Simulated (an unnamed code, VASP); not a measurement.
**Two plane-wave programs on EuI3**

File INCAR:

```
SYSTEM = EuI3
PREC     = Accurate       ! precision mode
ENCUT    = 520            ! plane-wave cutoff, eV
EDIFF    = 1E-6           ! SCF threshold, eV
ISMEAR   = 0              ! smearing method
SIGMA    = 0.05           ! smearing width, eV
LREAL    = .FALSE.        ! projectors in reciprocal space
LASPH    = .TRUE.         ! aspherical terms in the spheres
NELM     = 150            ! most SCF steps
ALGO     = Normal         ! electronic algorithm
ISIF     = 2              ! what is computed and relaxed
LWAVE    = .FALSE.        ! write WAVECAR
LCHARG   = .FALSE.        ! write CHGCAR
ISPIN    = 2              ! spin polarisation
MAGMOM   = 7.44 0 0 0     ! initial moments
LORBIT   = 11             ! projections on sites
LMAXMIX  = 6              ! l up to which the mixer works
GGA      = PE             ! functional
NBANDS   = 31             ! bands
```

The input KPOINTS:

```
regular mesh
0
G
  8 8 8
  0 0 0
```

Contents of POSCAR:

```
EuI3
1.0
    0.0000000000      4.1678018751      4.1678018751
    4.1678018751      0.0000000000      4.1678018751
    4.1678018751      4.1678018751      0.0000000000
Eu I
1 3
Direct
    0.0000000000      0.0000000000      0.0000000000
    0.5000000000      0.5000000000      0.5000000000
    0.2500000000      0.2500000000      0.2500000000
    0.7500000000      0.7500000000      0.7500000000
```

Input for the unnamed code:

```yaml
crystal:
  lattice:
    - [0.0, 4.1678018751, 4.1678018751]
    - [4.1678018751, 0.0, 4.1678018751]
    - [4.1678018751, 4.1678018751, 0.0]
  atoms:
    - { symbol: Eu, position: [0.0, 0.0, 0.0], spin: 7.44 }
    - { symbol: I, position: [0.5, 0.5, 0.5] }
    - { symbol: I, position: [0.25, 0.25, 0.25] }
    - { symbol: I, position: [0.75, 0.75, 0.75] }
basis:
  ecutwfc: 420
  ecutrho_ratio: 4
kpoints:
  mp_grid: { grid: [8, 8, 8] }
hamiltonian:
  xc: pbe
scf:
  occupations: { method: gaussian, width: 0.05 }
output:
  forces: true
  stress: true
  eigenvalues: true
  populations: true
magnetization:
  spin_polarized: true
```

Alike in both runs: task single point; functional PBE; k mesh 8 × 8 × 8; occupations gaussian, width 0.05 eV; collinear spin.

```csv
,VASP,unnamed code
version,VASP 6.6.1,unnamed code
potentials or method,"VASP PAW PBE potentials, release 64 (Eu, I)","scalar-relativistic, plane waves, PAW"
plane-wave cutoff (eV),520,420
valence electrons in the cell,38,68
```

VASP gave:

- gap on the k mesh at the Fermi level (eV): none
- pressure (GPa): -0.1
- net moment per atom (μB): 1.50
- size of the moment on the site where the two differ most (μB): 6.53

Task: Which values does the unnamed code return?

Result: gap on the k mesh at the Fermi level (eV): none; pressure (GPa): 0.0; net moment per atom (μB): 1.50; size of the moment on the site where the two differ most (μB): 6.78.

Site moments also hang on the region over which each program counts them. A gap of «none» marks a metal or a gap that the smearing closes. The functional is the same, so the differences come from potentials, cutoffs and numerics. VASP's potentials hold 38 valence electrons a cell and the unnamed code's 68, so a difference there can come from the potentials and not from the codes. The unnamed code's warnings: given moment on shells.

Neither program's run includes spin-orbit coupling.

Run times:

|  | unnamed code | VASP |
| --- | --- | --- |
| wall time | 17 s | not given |
| run on | 2 threads | 1 core |
| processor | Arm Neoverse V2 | Intel Xeon 8259CL |
| launch command | `dft run input.yaml --threads 2 --pin off --max-ram 2662MiB --backend cpu --events-out ev --progress --plain --runs-dir out` | `mpirun -np 1 vasp_std > vasp.out` |

Each time is that of a single run on a host shared with other jobs, which can slow it. A run may also have computed things that aren't shown. The unnamed code was a development build. These times show the scale of the cost.
